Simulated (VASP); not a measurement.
# SrLi2BS4 (I-42m) in VASP: settings compared

Aim: see how the results for SrLi2BS4 move with the level of theory and the settings. Levels: PBE, LDA. Tasks: single point.

Program: VASP 6.6.1. These are calculated values, not measurements. Logs are shortened: lines on timing, memory, paths and dates and some standing lists are left out, and cuts for length are marked.

### 1 The cell of the first run

The structure is tetragonal, space group I-42m (No. 121). Conventional cell: a = 6.357 Å, b = 6.357 Å, c = 7.559 Å, α = 90.00°, β = 90.00°, γ = 90.00°. Within 3.0 Å of B (site symmetry -42m) lie 4 S at 2.26 Å. Within 3.9 Å of Sr (site symmetry -42m) lie 8 S at 2.94 to 3.10 Å and 8 Li at 3.70 Å and 2 B at 3.78 Å. Li (site symmetry -4) has 4 S at 2.36 Å within 3.1 Å. Within 3.2 Å of S (site symmetry m) lie 1 B at 2.26 Å and 2 Li at 2.36 Å and 2 Sr at 2.94 to 3.10 Å.

### 2 Single point, PBE

The input, INCAR:

```
SYSTEM = SrLi2BS4
  PREC = Accurate
  ENCUT = 520
  EDIFF = 1E-6
  ISMEAR = 1
  SIGMA = 0.1468
  LREAL = .FALSE.
  LASPH = .TRUE.
  NELM = 60
  ALGO = Normal
  ISIF = 2
  LWAVE = .FALSE.
  LCHARG = .TRUE.
  GGA = PE
  LELF = .TRUE.
  LVHAR = .TRUE.
  NBANDS = 32
```

The input, KPOINTS:

```
Automatic mesh
0
G
  4 4 4
  0 0 0
```

The input, POSCAR:

```
SrLi2BS4
1.0
   -3.1784870000      3.1784870000      3.7794360000
    3.1784870000     -3.1784870000      3.7794360000
    3.1784870000      3.1784870000     -3.7794360000
B Sr Li S
1 1 2 4
Direct
    0.0000000000      0.0000000000      0.0000000000
    0.5000000000      0.5000000000      0.0000000000
    0.2500000000      0.7500000000      0.5000000000
    0.7500000000      0.2500000000      0.5000000000
    0.0352600000      0.0352600000      0.4132000000
    0.9647400000      0.3779400000      0.0000000000
    0.6220600000      0.6220600000      0.5868000000
    0.3779400000      0.9647400000      0.0000000000
```

Potentials or basis: VASP PAW PBE potentials, release 64 (B, Sr_sv, Li_sv, S).

The run is started by

```sh
> cat potpaw_PBE.64/B/POTCAR potpaw_PBE.64/Sr_sv/POTCAR potpaw_PBE.64/Li_sv/POTCAR potpaw_PBE.64/S/POTCAR > POTCAR
> mpirun -np 1 vasp_std > vasp.out
```

OUTCAR:

```text
SYSTEM = SrLi2BS4
   PREC = Accurate
   ENCUT = 520
   EDIFF = 1E-6
   ISMEAR = 1
   LREAL = .FALSE.
   LASPH = .TRUE.
   NELM = 60
   ISIF = 2
   GGA = PE

 ion  position               nearest neighbor table
   1  0.000  0.000  0.000-   5 2.26   6 2.26   7 2.26   8 2.26
   2  0.500  0.500  0.000-   7 2.94   6 2.94   8 2.94   5 2.94   5 3.10   7 3.10   8 3.10   6 3.10
                             4 3.70   3 3.70   3 3.70   4 3.70   3 3.70   3 3.70   4 3.70   4 3.70
   3  0.250  0.750  0.500-   5 2.36   7 2.36   8 2.36   6 2.36   2 3.70   2 3.70   2 3.70   2 3.70

   4  0.750  0.250  0.500-   5 2.36   6 2.36   7 2.36   8 2.36   2 3.70   2 3.70   2 3.70   2 3.70

   5  0.035  0.035  0.413-   1 2.26   3 2.36   4 2.36   2 2.94   2 3.10
   6  0.965  0.378  0.000-   1 2.26   3 2.36   4 2.36   2 2.94   2 3.10
   7  0.622  0.622  0.587-   1 2.26   3 2.36   4 2.36   2 2.94   2 3.10
   8  0.378  0.965  0.000-   1 2.26   4 2.36   3 2.36   2 2.94   2 3.10

  LATTYP: Found a body centered tetragonal cell.
 ALAT       =     6.3569740000
 C/A-ratio  =     1.1890676287

  Lattice vectors:

 A1 = (  -3.1784870000,   3.1784870000,   3.7794360000)
 A2 = (   3.1784870000,  -3.1784870000,   3.7794360000)
 A3 = (   3.1784870000,   3.1784870000,  -3.7794360000)

Analysis of symmetry for initial positions (statically):
=====================================================================
 Subroutine PRICEL returns:
 Original cell was already a primitive cell.

 Routine SETGRP: Setting up the symmetry group for a
 body centered tetragonal supercell.

 Subroutine GETGRP returns: Found  8 space group operations
 (whereof  8 operations were pure point group operations)
 out of a pool of 16 trial point group operations.

The static configuration has the point symmetry D_2d.

Analysis of symmetry for dynamics (positions and initial velocities):
=====================================================================
 Subroutine PRICEL returns:
 Original cell was already a primitive cell.

 Routine SETGRP: Setting up the symmetry group for a
 body centered tetragonal supercell.

 Subroutine GETGRP returns: Found  8 space group operations
 (whereof  8 operations were pure point group operations)
 out of a pool of 16 trial point group operations.

The dynamic configuration has the point symmetry D_2d.

 Subroutine INISYM returns: Found  8 space group operations
 (whereof  8 operations are pure point group operations),
 and found     1 'primitive' translations

----------------------------------------------------------------------------------------

                                     Primitive cell

  volume of cell :     152.7312

  direct lattice vectors                    reciprocal lattice vectors
    -3.178487000  3.178487000  3.779436000     0.000000000  0.157307549  0.132294872
     3.178487000 -3.178487000  3.779436000     0.157307549  0.000000000  0.132294872
     3.178487000  3.178487000 -3.779436000     0.157307549  0.157307549  0.000000000

  length of vectors
     5.872792836  5.872792836  5.872792836     0.205542205  0.205542205  0.222466469

  position of ions in fractional coordinates (direct lattice)
     0.000000000  0.000000000  0.000000000
     0.500000000  0.500000000  0.000000000
     0.250000000  0.750000000  0.500000000
     0.750000000  0.250000000  0.500000000
     0.035260000  0.035260000  0.413200000
     0.964740000  0.377940000  0.000000000
     0.622060000  0.622060000  0.586800000
     0.377940000  0.964740000  0.000000000

  ion indices of the primitive-cell ions
   primitive index   ion index
                 1           1
                 2           2
                 3           3
                 4           4
                 5           5
                 6           6
                 7           7
                 8           8

----------------------------------------------------------------------------------------

 KPOINTS: Automatic mesh

Automatic generation of k-mesh.
 Grid dimensions read from file:
 generate k-points for:    4    4    4

 Generating k-lattice:

  Cartesian coordinates                     Fractional coordinates (reciprocal lattice)
     0.000000000  0.039326887  0.033073718     0.250000000 -0.000000000  0.000000000
     0.039326887  0.000000000  0.033073718    -0.000000000  0.250000000  0.000000000
     0.039326887  0.039326887  0.000000000     0.000000000  0.000000000  0.250000000

  Length of vectors
     0.051385551  0.051385551  0.055616617

  Shift w.r.t. Gamma in fractional coordinates (k-lattice)
     0.000000000  0.000000000  0.000000000

 Subroutine IBZKPT returns following result:
 ===========================================

 Found     13 irreducible k-points:

 Following reciprocal coordinates:
            Coordinates               Weight
  0.000000  0.000000  0.000000      1.000000
  0.250000  0.000000  0.000000      8.000000
  0.500000  0.000000  0.000000      4.000000
  0.250000  0.250000  0.000000      8.000000
  0.500000  0.250000  0.000000     16.000000
 -0.250000  0.250000  0.000000      4.000000
  0.500000  0.500000  0.000000      2.000000
  0.250000  0.250000  0.250000      2.000000
 -0.250000  0.250000  0.250000      4.000000
  0.500000  0.500000  0.250000      4.000000
 -0.250000  0.500000  0.250000      8.000000
 -0.250000 -0.250000  0.250000      2.000000
  0.500000  0.500000  0.500000      1.000000
   k-points           NKPTS =     13   k-points in BZ     NKDIM =     13   number of bands    NBANDS=     32
   number of dos      NEDOS =    301   number of ions     NIONS =      8
   total plane-waves  NPLWV = 110592
   dimension x,y,z NGX =    48 NGY =   48 NGZ =   48
   dimension x,y,z NGXF=    96 NGYF=   96 NGZF=   96
   ions per type =               1   1   2   4
   NGX,Y,Z   is equivalent  to a cutoff of  13.59, 13.59, 13.59 a.u.
   NGXF,Y,Z  is equivalent  to a cutoff of  27.18, 27.18, 27.18 a.u.
 SYSTEM =  SrLi2BS4
   PREC   = accura    normal or accurate (medium, high low for compatibility)
   ISTART =      0    job   : 0-new  1-cont  2-samecut
   ICHARG =      2    charge: 1-file 2-atom 10-const
   ISPIN  =      1    spin polarized calculation?
   LNONCOLLINEAR =      F non collinear calculations
   LSORBIT =      F    spin-orbit coupling
   LASPH  =      T    aspherical Exc in radial PAW
   ENCUT  =  520.0 eV  38.22 Ry    6.18 a.u.  10.92 10.92 10.92*2*pi/ulx,y,z
   NELM   =     60;   NELMIN=  2; NELMDL= -5     # of ELM steps
   EDIFF  = 0.1E-05   stopping-criterion for ELM
   LREAL  =      F    real-space projection
   EDIFFG = 0.1E-04   stopping-criterion for IOM
   NSW    =      0    number of steps for IOM
   IBRION =     -1    ionic relax: 0-MD 1-quasi-New 2-CG
   NFREE  =      0    steps in history (QN), initial steepest desc. (CG)
   ISIF   =      2    stress and relaxation
   ISYM   =      2    0-nonsym 1-usesym 2-fastsym
   POTIM  = 0.5000    time-step for ionic-motion
   TEBEG  =    0.0;   TEEND  =   0.0 temperature during run
   PSTRESS=    0.0 pullay stress
   NELECT =      43.0000    total number of electrons
   NUPDOWN=      -1.0000    fix difference up-down
   EMIN   =  10.00;   EMAX   =-10.00  energy-range for DOS
   EFERMI =   0.00;   METHOD = LEGACY
   ISMEAR =     1;   SIGMA  =   0.15  broadening in eV -4-tet -1-fermi 0-gaus
   EFERMI_NEDOS =   21; number of points for ismear=-14 and -15
   IALGO  =     38    algorithm
   IMIX   =      4    mixing-type and parameters
     AMIX     =   0.40;   BMIX     =  1.00
     AMIX_MAG =   1.60;   BMIX_MAG =  1.00
  volume/ion in A,a.u.               =      19.09       128.84
  Fermi-wavevector in a.u.,A,eV,Ry     =   1.072972  2.027623 15.663962  1.151269
  Thomas-Fermi vector in A             =   2.208758
   LORBIT       =      0    0 simple, 1 ext, 2 COOP (PROOUT), +10 PAW based schemes
   GGA     = PE    functional components
   LHFCALC =     F    Hartree Fock is set to
   AEXX    =    0.0000 exact exchange contribution
   IVDW    =     0    specifies the selected vdW correction
   LEPSILON=     F    determine dielectric tensor
   LRPA    =     F    only Hartree local field effects (RPA)
 non-spin polarized calculation
 Methfessel and Paxton  Order N= 1 SIGMA  =   0.15
  energy-cutoff  :      520.00
  volume of cell :      152.73
 maximum number of plane-waves:      4174
 NGX is ok and might be reduce to    48

 number of electron      43.0000003 magnetization

 Free energy of the ion-electron system (eV)
  ---------------------------------------------------
  ext. energy  EPLUGINS =         0.00000000
  ---------------------------------------------------
  free energy    TOTEN  =       -34.90330566 eV

  energy without entropy =      -34.89439234  energy(sigma->0) =      -34.90033455

 E-fermi :   2.0861     XC(G=0):  -9.0880

 val. band max:        2.0800989501   @ k =   0.2500   0.0000   0.0000
 cond. band min:       2.1307624318   @ k =   0.0000   0.0000   0.0000
 fundamental gap:      0.0506634818
 Fermi energy:         2.0860631882

 k-point     1 :       0.0000    0.0000    0.0000
  band No.  band energies     occupation
      1     -41.9548      2.00000
      2     -41.9541      2.00000
      3     -31.0951      2.00000
      4     -13.2190      2.00000
      5     -13.2190      2.00000
      6     -13.2099      2.00000
[... 24 lines left out ...]
     31       9.1639      0.00000
     32       9.1639      0.00000

 k-point     2 :       0.2500    0.0000    0.0000
  band No.  band energies     occupation
      1     -41.9548      2.00000
      2     -41.9543      2.00000
      3     -31.0949      2.00000
      4     -13.2597      2.00000
      5     -13.2332      2.00000
      6     -13.2114      2.00000
[... 24 lines left out ...]
     31       9.2596      0.00000
     32       9.8396      0.00000

 k-point     3 :       0.5000    0.0000    0.0000
  band No.  band energies     occupation
      1     -41.9545      2.00000
      2     -41.9545      2.00000
      3     -31.0948      2.00000
      4     -13.3009      2.00000
      5     -13.2465      2.00000
      6     -13.2110      2.00000
[... 24 lines left out ...]
     31       9.1464      0.00000
     32       9.5370      0.00000

 k-point     4 :       0.2500    0.2500    0.0000
  band No.  band energies     occupation
      1     -41.9546      2.00000
      2     -41.9544      2.00000
      3     -31.0948      2.00000
      4     -13.2864      2.00000
      5     -13.2499      2.00000
      6     -13.2222      2.00000
[... 24 lines left out ...]
     31       9.1899      0.00000
     32       9.5971      0.00000

 k-point     5 :       0.5000    0.2500    0.0000
  band No.  band energies     occupation
      1     -41.9547      2.00000
      2     -41.9544      2.00000
      3     -31.0948      2.00000
      4     -13.2816      2.00000
      5     -13.2512      2.00000
      6     -13.2245      2.00000
[... 199 lines left out ...]
     31       9.4397      0.00000
     32       9.8760      0.00000

 k-point    11 :      -0.2500    0.5000    0.2500
  band No.  band energies     occupation
      1     -41.9545      2.00000
      2     -41.9545      2.00000
      3     -31.0946      2.00000
      4     -13.2959      2.00000
      5     -13.2631      2.00000
      6     -13.2481      2.00000
[... 24 lines left out ...]
     31       9.5246      0.00000
     32      10.0637      0.00000

 k-point    12 :      -0.2500   -0.2500    0.2500
  band No.  band energies     occupation
      1     -41.9547      2.00000
      2     -41.9544      2.00000
      3     -31.0948      2.00000
      4     -13.2598      2.00000
      5     -13.2487      2.00000
      6     -13.2487      2.00000
[... 24 lines left out ...]
     31       9.3525      0.00000
     32       9.7930      0.00000

 k-point    13 :       0.5000    0.5000    0.5000
  band No.  band energies     occupation
      1     -41.9546      2.00000
      2     -41.9546      2.00000
      3     -31.0945      2.00000
      4     -13.2971      2.00000
      5     -13.2785      2.00000
      6     -13.2785      2.00000
[... 24 lines left out ...]
     31       9.6395      0.00000
     32      10.1645      0.00000

------------------------ aborting loop because EDIFF is reached ----------------------------------------

  FORCE on cell =-STRESS in cart. coord.  units (eV):
  Direction    XX          YY          ZZ          XY          YZ          ZX
  --------------------------------------------------------------------------------------
  -------------------------------------------------------------------------------------
  Total       -2.9238640     -2.9238640     -5.2517682      0.0000000      0.0000000      0.0000000
  in kB      -30.6718442    -30.6718442    -55.0919651      0.0000000      0.0000000      0.0000000
  external PRESSURE =     -38.8118845 kB  Pullay stress =       0.0000000 kB

 VOLUME and BASIS-vectors are now :
 -----------------------------------------------------------------------------
  energy-cutoff  :      520.00
  volume of cell :      152.73
      direct lattice vectors                 reciprocal lattice vectors
    -3.178487000  3.178487000  3.779436000     0.000000000  0.157307549  0.132294872
     3.178487000 -3.178487000  3.779436000     0.157307549  0.000000000  0.132294872
     3.178487000  3.178487000 -3.779436000     0.157307549  0.157307549  0.000000000

 POSITION                                       TOTAL-FORCE (eV/Angst)
 -----------------------------------------------------------------------------------
      0.00000      0.00000      0.00000        -0.000000      0.000000      0.000000
      0.00000      0.00000      3.77944        -0.000000      0.000000      0.000000
      3.17849      0.00000      1.88972        -0.000000      0.000000      0.000000
      0.00000      3.17849      1.88972        -0.000000      0.000000      0.000000
      1.31335      1.31335     -1.29514        -1.676565     -1.676565      1.577180
     -1.86514      1.86514      5.07457        -1.676565      1.676565     -1.577180
      1.86514      1.86514      2.48430         1.676565      1.676565      1.577180
      1.86514     -1.86514      5.07457         1.676565     -1.676565     -1.577180
 -----------------------------------------------------------------------------------
    total drift:                               -0.000001     -0.000001     -0.000000

  FREE ENERGIE OF THE ION-ELECTRON SYSTEM (eV)
  ---------------------------------------------------
  free  energy   TOTEN  =       -34.9033056558 eV

  energy  without entropy=      -34.8943923377  energy(sigma->0) =      -34.90033455
```

Run time: 1.9 min. Hardware: 1 thread of Oxide Virtual Turin-like, shared host; peak memory 0.31 GiB.

What came out:

```yaml
Free_energy: -34.9033 eV
Largest_force: 2.848 eV/Å
Band_gap_on_the_k_mesh: zero (an odd number of electrons rules out a gap without spin polarisation)
```

Forces in eV/Å, atoms in the order of the input:
```
B    0.000  0.000  0.000
Sr   0.000  0.000  0.000
Li   0.000  0.000  0.000
Li   0.000  0.000  0.000
S   -1.677 -1.677  1.577
S   -1.677  1.677 -1.577
S    1.677  1.677  1.577
S    1.677 -1.677 -1.577
```

Caveat: the cutoff is under 1.25 times the usual one of these potentials, so pressure, stress and relaxed cells hold a basis-set (Pulay) error; an odd number of electrons without spin polarisation forces a metal; a magnetic or distorted state may lie lower.

### 3 Single point, LDA

The input, INCAR:

```
  PREC = Accurate
  ENCUT = 520
  EDIFF = 1E-6
  ISMEAR = 1
  SIGMA = 0.1468
  LREAL = F
  LASPH = T
  NELM = 100
  ALGO = Normal
  ISIF = 2
  LWAVE = F
  LCHARG = T
  GGA = CA
  LELF = T
  LVHAR = T
  NBANDS = 32
```

The input, KPOINTS:

```
regular mesh
0
Gamma
  4 4 4
```

POSCAR is that of step 2.

Potentials or basis: VASP PAW LDA potentials, release 64 (B, Sr_sv, Li_sv, S).

The run is started by

```sh
> cat potpaw_LDA.64/B/POTCAR potpaw_LDA.64/Sr_sv/POTCAR potpaw_LDA.64/Li_sv/POTCAR potpaw_LDA.64/S/POTCAR > POTCAR
> mpirun -np 1 vasp_std > vasp.out
```

Wall time 1.7 min (1 thread of Oxide Virtual Turin-like, shared host); peak memory 0.26 GiB.

The run converged. Its results:

```yaml
Free_energy: -38.7591 eV
Largest_force: 2.802 eV/Å
Band_gap_on_the_k_mesh: zero (an odd number of electrons rules out a gap without spin polarisation)
```

Forces on the atoms (eV/Å):
```
B    0.000  0.000  0.000
Sr   0.000  0.000  0.000
Li   0.000  0.000  0.000
Li   0.000  0.000  0.000
S   -1.659 -1.659  1.533
S   -1.659  1.659 -1.533
S    1.659  1.659  1.533
S    1.659 -1.659 -1.533
```

Levels at points of the mesh, in eV from the Fermi level:
```
           k point  band 19  band 20  band 21  band 22  band 23  band 24  band 25  band 26
(0.00, 0.00, 0.00)    -0.63     0.05     0.15     0.15     3.73     4.18     5.15     5.28
(0.50, 0.00, 0.00)    -0.88    -0.51    -0.21    -0.06     3.22     3.86     4.94     5.31
(0.50, 0.50, 0.00)    -0.89    -0.74    -0.67    -0.05     3.42     4.18     4.89     5.09
(0.50, 0.50, 0.50)    -1.34    -0.03    -0.03     0.54     2.33     4.42     4.42     4.67
```

Caveat: the cutoff is under 1.25 times the usual one of these potentials, so pressure, stress and relaxed cells hold a basis-set (Pulay) error; an odd number of electrons without spin polarisation forces a metal; a magnetic or distorted state may lie lower.

The gap in the log of VASP goes by the Fermi energy; the results here count the filled bands.